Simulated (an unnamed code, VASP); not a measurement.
## Si8N: VASP beside the unnamed code

```
Si N
1.0
     4.65798    2.68929    1.85981
    -4.65798    2.68929    1.85981
     0.00000   -5.37858    1.85981
Si N
8 1
Cartesian
  -3.2529 -0.8235 2.3616
  3.2529 0.8235 3.2178
  0.0000 0.0000 3.9921
  -0.9133 -3.2289 3.2178
  -2.3396 2.4054 3.2178
  0.9133 3.2289 2.3616
  0.0000 0.0000 1.5873
  2.3396 -2.4054 2.3616
  -1.8815 4.8424 0.1299
```

Alike in both runs: task single point; functional LDA; k mesh 6 × 6 × 6; occupations gaussian, width 0.15 eV; no spin polarisation.

|  | VASP | unnamed code |
| --- | --- | --- |
| version | VASP 6.6.1 | unnamed code |
| potentials or method | VASP PAW LDA potentials, release 64 (Si, N) | scalar-relativistic, plane waves, PAW |
| plane-wave cutoff (eV) | 520 | 420 |
| valence electrons in the cell | 37 | 37 |

```tsv
	VASP	unnamed code	unnamed code less VASP
gap on the k mesh at the Fermi level (eV)	none	none	-
pressure (GPa)	16.5	16.5	+0.03
traceless stress, the component that is largest in VASP (GPa)	11.22	11.36	+0.138
rms of the force components (eV/Å)	3.971	3.993	+0.0213
```

The unnamed code warns that its potentials were made for another functional, while VASP's fit it. LDA's correlation is that of Perdew and Zunger in VASP and of Perdew and Wang (1992) in the unnamed code. Atom by atom the forces differ by 0.030 eV/Å (rms over components). A gap of «none» marks a metal or a gap that the smearing closes.

Run times:

|  | VASP | unnamed code |
| --- | --- | --- |
| wall time | not given | 14 s |
| run on | 1 core | 4 threads |
| processor | virtual AMD Turin | Arm Neoverse V2 |
| launch command | `mpirun -np 1 vasp_std > vasp.out` | `dft run input.yaml --threads 4 --pin off --max-ram 8192MiB --backend cpu --events-out ev --progress --plain --runs-dir out` |

Each run was timed once on a host shared with other jobs, which can slow it. A run may also have computed things that aren't shown. The unnamed code was a development build.
